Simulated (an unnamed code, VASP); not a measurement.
## Sr in VASP and in the unnamed code

```xyz
1
Lattice="0.0000 2.9029 2.9029 2.9029 0.0000 2.9029 2.9029 2.9029 0.0000" Properties=species:S:1:pos:R:3 pbc="T T T"
Sr    0.0000    0.0000    0.0000
```

Alike in both runs: task single point; functional LDA; k mesh 9 × 9 × 9; occupations methfessel-paxton of order 1, width 0.01 eV; no spin polarisation.

|  | VASP | unnamed code |
| --- | --- | --- |
| version | VASP 6.6.1 | unnamed code |
| potentials or method | VASP PAW LDA potentials, release 64 (Sr_sv), cutoff 500 eV | plane waves (420 eV) with PAW, scalar-relativistic |
| valence electrons in the cell | 10 | 10 |

```csv
,VASP,unnamed code,unnamed code less VASP
pressure (GPa),0.0,0.0,0.00
```

LDA's correlation is that of Perdew and Zunger in VASP and of Perdew and Wang (1992) in the unnamed code.

Run times:

|  | VASP | unnamed code |
| --- | --- | --- |
| wall time | not given | 0.65 s |
| run on | 1 core | 2 threads |
| processor | AMD EPYC 7R13 (Zen 3) | Arm Neoverse V1 |
| launch command | `mpirun -np 1 vasp_std > vasp.out` | `dft run input.yaml --threads 2 --pin off --max-ram 5120MiB --backend cpu --events-out ev --progress --plain --runs-dir out` |

Each time is that of a single run on a host shared with other jobs, which can slow it. A time includes anything else that the run computed. The unnamed code was a development build. These times show the scale of the cost.
